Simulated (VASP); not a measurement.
# BP in VASP: a series of runs, part 2 of 3

VASP 6.6.1. Earlier steps stand in the parts before.

### Step 4. Single point, PBEsol

Input file INCAR:

```
SYSTEM = BP
  PREC = Accurate
  ENCUT = 520
  EDIFF = 1E-6
  ISMEAR = 0
  SIGMA = 0.02
  LREAL = .FALSE.
  LASPH = .TRUE.
  NELM = 80
  ALGO = Normal
  ISIF = 2
  LWAVE = .FALSE.
  LCHARG = .FALSE.
  GGA = PS
  NBANDS = 11
```

Input file KPOINTS:

```
regular mesh
0
G
  10 10 10
  0 0 0
```

Input file POSCAR:

```
BP
1.0
    0.0000000000      2.1873097575      2.1873097575
    2.1873097575      0.0000000000      2.1873097575
    2.1873097575      2.1873097575      0.0000000000
B P
1 1
Direct
    0.0000000000      0.0000000000      0.0000000000
    0.2500000000      0.2500000000      0.2500000000
```

Potentials or basis: VASP PAW PBE potentials, release 64 (B, P).

Command:

```
$ cat potpaw_PBE.64/B/POTCAR potpaw_PBE.64/P/POTCAR > POTCAR
$ mpirun -np 1 vasp_std > vasp.out
```

OUTCAR:

```text
SYSTEM = BP
   PREC = Accurate
   ENCUT = 520
   EDIFF = 1E-6
   ISMEAR = 0
   LREAL = .FALSE.
   LASPH = .TRUE.
   NELM = 80
   ISIF = 2
   GGA = PS

 ion  position               nearest neighbor table
   1  0.000  0.000  0.000-   2 1.89   2 1.89   2 1.89   2 1.89
   2  0.250  0.250  0.250-   1 1.89   1 1.89   1 1.89   1 1.89

  LATTYP: Found a face centered cubic cell.
 ALAT       =     4.3746195150

  Lattice vectors:

 A1 = (   0.0000000000,   2.1873097575,   2.1873097575)
 A2 = (   2.1873097575,   0.0000000000,   2.1873097575)
 A3 = (   2.1873097575,   2.1873097575,   0.0000000000)

Analysis of symmetry for initial positions (statically):
=====================================================================
 Subroutine PRICEL returns:
 Original cell was already a primitive cell.

 Routine SETGRP: Setting up the symmetry group for a
 face centered cubic supercell.

 Subroutine GETGRP returns: Found 24 space group operations
 (whereof 24 operations were pure point group operations)
 out of a pool of 48 trial point group operations.

The static configuration has the point symmetry T_d .

Analysis of symmetry for dynamics (positions and initial velocities):
=====================================================================
 Subroutine PRICEL returns:
 Original cell was already a primitive cell.

 Routine SETGRP: Setting up the symmetry group for a
 face centered cubic supercell.

 Subroutine GETGRP returns: Found 24 space group operations
 (whereof 24 operations were pure point group operations)
 out of a pool of 48 trial point group operations.

The dynamic configuration has the point symmetry T_d .

 Subroutine INISYM returns: Found 24 space group operations
 (whereof 24 operations are pure point group operations),
 and found     1 'primitive' translations

----------------------------------------------------------------------------------------

                                     Primitive cell

  volume of cell :      20.9296

  direct lattice vectors                    reciprocal lattice vectors
     0.000000000  2.187309758  2.187309758    -0.228591309  0.228591309  0.228591309
     2.187309758  0.000000000  2.187309758     0.228591309 -0.228591309  0.228591309
     2.187309758  2.187309758  0.000000000     0.228591309  0.228591309 -0.228591309

  length of vectors
     3.093323124  3.093323124  3.093323124     0.395931761  0.395931761  0.395931761

  position of ions in fractional coordinates (direct lattice)
     0.000000000  0.000000000  0.000000000
     0.250000000  0.250000000  0.250000000

  ion indices of the primitive-cell ions
   primitive index   ion index
                 1           1
                 2           2

----------------------------------------------------------------------------------------

 KPOINTS: regular mesh

Automatic generation of k-mesh.
 Grid dimensions read from file:
 generate k-points for:   10   10   10

 Generating k-lattice:

  Cartesian coordinates                     Fractional coordinates (reciprocal lattice)
    -0.022859131  0.022859131  0.022859131     0.100000000  0.000000000  0.000000000
     0.022859131 -0.022859131  0.022859131     0.000000000  0.100000000  0.000000000
     0.022859131  0.022859131 -0.022859131     0.000000000  0.000000000  0.100000000

  Length of vectors
     0.039593176  0.039593176  0.039593176

  Shift w.r.t. Gamma in fractional coordinates (k-lattice)
     0.000000000  0.000000000  0.000000000

 Subroutine IBZKPT returns following result:
 ===========================================

 Found     47 irreducible k-points:

 Following reciprocal coordinates:
            Coordinates               Weight
  0.000000  0.000000  0.000000      1.000000
  0.100000  0.000000  0.000000      8.000000
  0.200000  0.000000  0.000000      8.000000
  0.300000  0.000000  0.000000      8.000000
  0.400000  0.000000  0.000000      8.000000
  0.500000  0.000000  0.000000      4.000000
[... 16 lines left out ...]
  0.300000  0.300000  0.000000      6.000000
  0.400000  0.300000  0.000000     24.000000
 [... further k-points ...]
   k-points           NKPTS =     47   k-points in BZ     NKDIM =     47   number of bands    NBANDS=     11
   number of dos      NEDOS =    301   number of ions     NIONS =      2
   total plane-waves  NPLWV =  13824
   dimension x,y,z NGX =    24 NGY =   24 NGZ =   24
   dimension x,y,z NGXF=    48 NGYF=   48 NGZF=   48
   ions per type =               1   1
   NGX,Y,Z   is equivalent  to a cutoff of  12.90, 12.90, 12.90 a.u.
   NGXF,Y,Z  is equivalent  to a cutoff of  25.80, 25.80, 25.80 a.u.
 SYSTEM =  BP
   PREC   = accura    normal or accurate (medium, high low for compatibility)
   ISTART =      0    job   : 0-new  1-cont  2-samecut
   ICHARG =      2    charge: 1-file 2-atom 10-const
   ISPIN  =      1    spin polarized calculation?
   LNONCOLLINEAR =      F non collinear calculations
   LSORBIT =      F    spin-orbit coupling
   LASPH  =      T    aspherical Exc in radial PAW
   ENCUT  =  520.0 eV  38.22 Ry    6.18 a.u.   5.75  5.75  5.75*2*pi/ulx,y,z
   NELM   =     80;   NELMIN=  2; NELMDL= -5     # of ELM steps
   EDIFF  = 0.1E-05   stopping-criterion for ELM
   LREAL  =      F    real-space projection
   EDIFFG = 0.1E-04   stopping-criterion for IOM
   NSW    =      0    number of steps for IOM
   IBRION =     -1    ionic relax: 0-MD 1-quasi-New 2-CG
   NFREE  =      0    steps in history (QN), initial steepest desc. (CG)
   ISIF   =      2    stress and relaxation
   ISYM   =      2    0-nonsym 1-usesym 2-fastsym
   POTIM  = 0.5000    time-step for ionic-motion
   TEBEG  =    0.0;   TEEND  =   0.0 temperature during run
   PSTRESS=    0.0 pullay stress
   NELECT =       8.0000    total number of electrons
   NUPDOWN=      -1.0000    fix difference up-down
   EMIN   =  10.00;   EMAX   =-10.00  energy-range for DOS
   EFERMI =   0.00;   METHOD = LEGACY
   ISMEAR =     0;   SIGMA  =   0.02  broadening in eV -4-tet -1-fermi 0-gaus
   EFERMI_NEDOS =   21; number of points for ismear=-14 and -15
   IALGO  =     38    algorithm
   IMIX   =      4    mixing-type and parameters
     AMIX     =   0.40;   BMIX     =  1.00
     AMIX_MAG =   1.60;   BMIX_MAG =  1.00
  volume/ion in A,a.u.               =      10.46        70.62
  Fermi-wavevector in a.u.,A,eV,Ry     =   1.188095  2.245174 19.205575  1.411570
  Thomas-Fermi vector in A             =   2.324232
   LORBIT       =      0    0 simple, 1 ext, 2 COOP (PROOUT), +10 PAW based schemes
   GGA     = PS    functional components
   LHFCALC =     F    Hartree Fock is set to
   AEXX    =    0.0000 exact exchange contribution
   IVDW    =     0    specifies the selected vdW correction
   LEPSILON=     F    determine dielectric tensor
   LRPA    =     F    only Hartree local field effects (RPA)
 non-spin polarized calculation
 Gauss-broadening in eV      SIGMA  =   0.02
  energy-cutoff  :      520.00
  volume of cell :       20.93
 maximum number of plane-waves:       588
   NGX = 11   NGY = 11   NGZ = 11

 number of electron       7.9999999 magnetization

 Free energy of the ion-electron system (eV)
  ---------------------------------------------------
  ext. energy  EPLUGINS =         0.00000000
  ---------------------------------------------------
  free energy    TOTEN  =       -13.54648542 eV

  energy without entropy =      -13.54648542  energy(sigma->0) =      -13.54648542

 E-fermi :   8.8629     XC(G=0): -11.5146

 val. band max:        8.7539230777   @ k =   0.0000   0.0000   0.0000
 cond. band min:       9.7385735759   @ k =   0.4000   0.4000   0.0000
 fundamental gap:      0.9846504982
 Fermi energy:         8.8628760682

 k-point     1 :       0.0000    0.0000    0.0000
  band No.  band energies     occupation
      1      -7.7579      2.00000
      2       8.7539      2.00000
      3       8.7539      2.00000
      4       8.7539      2.00000
      5      12.3008      0.00000
      6      12.3008      0.00000
      7      12.3008      0.00000
      8      17.8113      0.00000
      9      20.8113      0.00000
     10      21.2158      0.00000
     11      21.2158      0.00000
[... 309 lines left out ...]
 k-point    24 :       0.4000    0.3000    0.0000
  band No.  band energies     occupation
      1      -4.5129      2.00000
      2       2.3517      2.00000
      3       4.2494      2.00000
      4       4.8632      2.00000
      5      10.3830      0.00000
      6      12.2141      0.00000
      7      18.9269      0.00000
      8      19.0454      0.00000
      9      24.0129      0.00000
     10      24.6831      0.00000
     11      27.3702      0.00000

 [... further k-points ...]
[... 5 lines left out ...]
  --------------------------------------------------------------------------------------
  -------------------------------------------------------------------------------------
  Total        2.6251142      2.6251142      2.6251142     -0.0000000      0.0000000     -0.0000000
  in kB      200.9545845    200.9545845    200.9545845     -0.0000000      0.0000000     -0.0000000
  external PRESSURE =     200.9545845 kB  Pullay stress =       0.0000000 kB

 VOLUME and BASIS-vectors are now :
 -----------------------------------------------------------------------------
  energy-cutoff  :      520.00
  volume of cell :       20.93
      direct lattice vectors                 reciprocal lattice vectors
     0.000000000  2.187309758  2.187309758    -0.228591309  0.228591309  0.228591309
     2.187309758  0.000000000  2.187309758     0.228591309 -0.228591309  0.228591309
     2.187309758  2.187309758  0.000000000     0.228591309  0.228591309 -0.228591309

 POSITION                                       TOTAL-FORCE (eV/Angst)
 -----------------------------------------------------------------------------------
      0.00000      0.00000      0.00000         0.000000      0.000000      0.000000
      1.09365      1.09365      1.09365        -0.000000     -0.000000     -0.000000
 -----------------------------------------------------------------------------------
    total drift:                                0.000000      0.000000      0.000000

  FREE ENERGIE OF THE ION-ELECTRON SYSTEM (eV)
  ---------------------------------------------------
  free  energy   TOTEN  =       -13.5464854189 eV

  energy  without entropy=      -13.5464854189  energy(sigma->0) =      -13.54648542
```

stdout:

```text
POSCAR found type information on POSCAR B P
 POSCAR found :  2 types and       2 ions
 scaLAPACK will be used
 -----------------------------------------------------------------------------
|                                                                             |
|                                                                             |
|     You enforced a specific xc type in the INCAR file but a different       |
|     I HOPE YOU KNOW WHAT YOU ARE DOING!                                     |
|                                                                             |
 -----------------------------------------------------------------------------

 LDA part: xc-table for (Slater+PW92), standard interpolation
 POSCAR, INCAR and KPOINTS ok, starting setup
 FFT: planning ... GRIDC
 FFT: planning ... GRID_SOFT
 FFT: planning ... GRID
 WAVECAR not read
 entering main loop
```

Run time: 4.3 s. Hardware: 1 thread of Intel Xeon Platinum 8488C (Sapphire Rapids), shared host; peak memory 0.13 GiB.

What came out:

```
Free energy            : -13.5465 eV
Pressure               : 20.1 GPa
Band gap on the k mesh : 0.98 eV, indirect (least direct gap 3.55 eV)
```

Caveat: the PAW data sets were made with another functional, which shifts forces and pressure a little.

(Part 2 of 3 ends here.)
